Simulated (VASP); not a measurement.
Here is a VASP 6.6.1 calculation.

INCAR

```
PREC = Accurate ; ENCUT = 520
EDIFF = 1E-7 ; ISMEAR = -1
SIGMA = 0.05 ; LREAL = F
LASPH = T ; NELM = 60
ALGO = Normal ; ISIF = 2
LWAVE = F ; LCHARG = F
GGA = PE ; NBANDS = 35
```

Contents of KPOINTS:

```
Automatic mesh
0
Gamma
  6 6 6
```

File POSCAR:

```
ZnGe3
1.0
    4.2223630000      0.0000000000      0.0000000000
    0.0000000000      4.2223630000      0.0000000000
    0.0000000000      0.0000000000      4.2223630000
Ge Zn
3 1
Direct
    0.5060320000      0.5051010000     -0.0160780000
    0.5035190000     -0.0074300000      0.4919960000
   -0.0016060000      0.5006750000      0.5058690000
    0.0014170000     -0.0074880000     -0.0009320000
```

Potentials or basis: VASP PAW PBE potentials, release 64 (Ge_d, Zn).

The run is started by

```sh
$ cat potpaw_PBE.64/Ge_d/POTCAR potpaw_PBE.64/Zn/POTCAR > POTCAR
$ mpirun -np 1 vasp_std > vasp.out
```

Q: What does it give for the band gap on the k mesh?

A: Zero (bands 27 and 28 overlap by 3.53 eV).

Q: What does it give for the pressure?

A: 0.0 GPa.

Q: Estimate the largest force.

A: 0.111 eV/Å.

Stress tensor (GPa, compression positive):
```
 0.11 -0.01 -0.07
-0.01 -0.05 -0.06
-0.07 -0.06 -0.02
```

Caveat: the cell differs from its parent crystal (atoms moved at random).

Time and hardware: the PBE single point behind this (4 atoms in its input) needed 4.7 min (wall time) on one MPI rank of Intel Xeon 8481C. The host was shared with other jobs, which can slow a run.
